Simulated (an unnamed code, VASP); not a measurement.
## One calculation of MgSbC2O6, two programs

```xyz
10
Lattice="2.3984 4.1541 0.0000 -2.3984 4.1541 0.0000 0.0000 -2.7694 5.2353" Properties=species:S:1:pos:R:3 pbc="T T T"
Sb    0.0000    0.0000    0.0000
Mg    0.0000    2.7694    2.6176
C     0.0000    0.0000    3.8244
C     0.0000    5.5389    1.4109
O    -0.0106    4.0303    4.3803
O    -1.0867    2.1298    4.3803
O     1.0973    2.1481    4.3803
O     0.0106    1.5085    0.8549
O     1.0867    3.4090    0.8549
O    -1.0973    3.3907    0.8549
```

Alike in both runs: task single point; functional PBE; k mesh 8 × 8 × 8; no spin polarisation.

|  | VASP | unnamed code |
| --- | --- | --- |
| version | VASP 6.6.1 | unnamed code |
| potentials or method | VASP PAW PBE potentials, release 64 (Sb, Mg, C, O) | PAW plane waves |
| plane-wave cutoff (eV) | 600 | 420 |
| occupations | fermi-dirac, width 0.1 eV | fermi-dirac |
| valence electrons in the cell | 51 | 69 |

```tsv
	VASP	unnamed code	unnamed code less VASP
gap on the k mesh at the Fermi level (eV)	none	none	-
rms of the force components (eV/Å)	4.869	4.453	-0.4159
```

Atom by atom the forces differ by 0.437 eV/Å (rms over components). A gap of «none» marks a metal or a gap that the smearing closes. VASP's potentials hold 51 valence electrons a cell and the unnamed code's 69, so a difference there can come from the potentials and not from the codes. The unnamed code's warnings: structure snapped to symmetry.

Neither program's run includes spin-orbit coupling.

Cost of the runs:

- unnamed code: 17 s of wall time on 1 thread of an Intel Xeon Platinum 8559C (Emerald Rapids), started by `dft run input.yaml --threads 1 --pin off --max-ram 2560MiB --backend cpu --events-out ev --progress --plain --runs-dir out`.

Each run was timed once on a host shared with other jobs, which can slow it. A run may also have computed things that aren't shown. The unnamed code was a development build. These times show the scale of the cost.
